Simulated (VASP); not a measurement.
# Mg5C in VASP: a series of runs, part 2 of 2

VASP 6.6.1. The steps go on from the part before.

## 3. Single point, PBE

File INCAR:

```
SYSTEM = Mg5C
ALGO = Normal
DIPOL = 0.5 0.5 0.400
EDIFF = 1E-6
ENCUT = 520
GGA = PE
GGA_COMPAT = .False.
IDIPOL = 3
ISIF = 2
ISMEAR = 0
LASPH = .True.
LCHARG = .False.
LDIPOL = .True.
LREAL = .False.
LWAVE = .False.
NBANDS = 16
NELM = 120
NELMDL = -8
PREC = Accurate
SIGMA = 0.1
```

File KPOINTS:

```
k-points
0
Gamma
  9 9 1
  0 0 0
```

File POSCAR:

```
Mg5C
1.0
    3.2100692854      0.0000000000      0.0000000000
   -1.6050346427      2.7800015490      0.0000000000
    0.0000000000      0.0000000000     25.8140888362
Mg C
5 1
Direct
    0.6666666666      0.3333333333      0.1549541425
    0.3333333333      0.6666666667      0.2544717546
    0.6666666666      0.3333333333      0.3540573764
    0.3333333333      0.6666666667      0.4536480533
    0.6666666666      0.3333333333      0.5545068403
    0.8333333333      0.6666666667      0.6273793394
```

Potentials or basis: VASP PAW PBE potentials, release 64 (Mg, C).

The run is started by

```
> cat potpaw_PBE.64/Mg/POTCAR potpaw_PBE.64/C/POTCAR > POTCAR
> mpirun -np 1 vasp_std > vasp.out
```

OUTCAR:

```text
SYSTEM = Mg5C
   EDIFF = 1E-6
   ENCUT = 520
   GGA = PE
   ISIF = 2
   ISMEAR = 0
   LASPH = .True.
   LREAL = .False.
   NELM = 120
   NELMDL = -8
   PREC = Accurate

 ion  position               nearest neighbor table
   1  0.667  0.333  0.155-   2 3.17   2 3.17   2 3.17
   2  0.333  0.667  0.254-   1 3.17   1 3.17   1 3.17   3 3.17   3 3.17   3 3.17
   3  0.667  0.333  0.354-   2 3.17   2 3.17   2 3.17   4 3.17   4 3.17   4 3.17
   4  0.333  0.667  0.454-   3 3.17   3 3.17   3 3.17   5 3.20   5 3.20   5 3.20
   5  0.667  0.333  0.555-   6 2.10   4 3.20   4 3.20   4 3.20
   6  0.833  0.667  0.627-   5 2.10

  LATTYP: Found a hexagonal cell.
 ALAT       =     3.2100692854
 C/A-ratio  =     8.0415986513

  Lattice vectors:

 A1 = (   3.2100692854,   0.0000000000,   0.0000000000)
 A2 = (  -1.6050346427,   2.7800015490,   0.0000000000)
 A3 = (   0.0000000000,   0.0000000000,  25.8140888362)

Analysis of symmetry for initial positions (statically):
=====================================================================
 Subroutine PRICEL returns:
 Original cell was already a primitive cell.

[... 191 lines left out ...]
      5      -4.8157      2.00000
      6      -3.2771      2.00000
[... 433 lines left out ...]
      3      -2.8988      2.00000
      4      -2.4902      2.00000
      5      -1.7999      2.00000
      6      -1.2803      1.97859
[... 8 lines left out ...]
     15       2.0373      0.00000
     16       2.4840      0.00000

 [... further k-points ...]

------------------------ aborting loop because EDIFF is reached ----------------------------------------

 vacuum level on the upper side and lower side of the slab       (xc-potential included)         1.468        -1.813

  FORCE on cell =-STRESS in cart. coord.  units (eV):
  Direction    XX          YY          ZZ          XY          YZ          ZX
  --------------------------------------------------------------------------------------
  -------------------------------------------------------------------------------------
  Total       -2.3987828     -2.3135394      0.0828153      0.0000000      1.7478938      0.0000000
  in kB      -16.6834270    -16.0905630      0.5759765      0.0000000     12.1565232      0.0000000
  external PRESSURE =     -10.7326712 kB  Pullay stress =       0.0000000 kB

 VOLUME and BASIS-vectors are now :
 -----------------------------------------------------------------------------
  energy-cutoff  :      520.00
  volume of cell :      230.36
      direct lattice vectors                 reciprocal lattice vectors
     3.210069285  0.000000000  0.000000000     0.311519756  0.179856015  0.000000000
    -1.605034643  2.780001549  0.000000000     0.000000000  0.359712030  0.000000000
     0.000000000  0.000000000 25.814088836     0.000000000  0.000000000  0.038738536

 POSITION                                       TOTAL-FORCE (eV/Angst)
 -----------------------------------------------------------------------------------
      1.60503      0.92667      4.00000        -0.000000     -0.001524     -0.044767
     -0.00000      1.85333      6.56896         0.000000      0.005877      0.094540
      1.60503      0.92667      9.13967        -0.000000     -0.011682     -0.051856
     -0.00000      1.85333     11.71051         0.000000      0.009445     -0.026495
      1.60503      0.92667     14.31409        -0.000000     -0.927558      0.021994
      1.60503      1.85333     16.19523         0.000000      0.925443      0.006584
 -----------------------------------------------------------------------------------
    total drift:                                0.000000      0.000265     -0.000142

  FREE ENERGIE OF THE ION-ELECTRON SYSTEM (eV)
  ---------------------------------------------------
  free  energy   TOTEN  =       -10.5164069727 eV

  energy  without entropy=      -10.4888848584  energy(sigma->0) =      -10.50264592

 vacuum level on the upper side and lower side of the slab         5.822         2.419
```

OSZICAR:

```text
N       E                     dE             d eps       ncg     rms          rms(c)
DAV:   1     0.302798221501E+02    0.30280E+02   -0.40165E+03   800   0.605E+02
DAV:   2    -0.657128708175E+01   -0.36851E+02   -0.33143E+02  1128   0.881E+01
DAV:   3    -0.123847502665E+02   -0.58135E+01   -0.52170E+01  1072   0.274E+01
[... 22 lines left out ...]
DAV:  26    -0.105163989158E+02   -0.79744E-05   -0.64515E-06   928   0.660E-03    0.123E-03
DAV:  27    -0.105164016875E+02   -0.27716E-05   -0.52329E-07   744   0.338E-03    0.104E-03
DAV:  28    -0.105164040843E+02   -0.23969E-05   -0.16430E-07   688   0.175E-03    0.982E-04
DAV:  29    -0.105164061662E+02   -0.20819E-05   -0.68749E-08   664   0.101E-03    0.589E-04
DAV:  30    -0.105164069727E+02   -0.80651E-06   -0.46058E-08   680   0.746E-04
   1 F= -.10516407E+02 E0= -.10502646E+02  d E =-.275221E-01
```

Run time: 1.9 min. Hardware: 1 thread of Intel Xeon 8481C, shared host; peak memory 0.33 GiB.

What came out:

```yaml
Free_energy: -10.5164 eV
Largest_force: 0.928 eV/Å
Band_gap_on_the_k_mesh: zero (bands 7 and 8 overlap by 0.13 eV)
```

Forces in eV/Å, atoms in the order of the input:
```
Mg   0.000 -0.002 -0.045
Mg   0.000  0.006  0.095
Mg   0.000 -0.012 -0.052
Mg   0.000  0.009 -0.026
Mg   0.000 -0.928  0.022
C    0.000  0.925  0.007
```
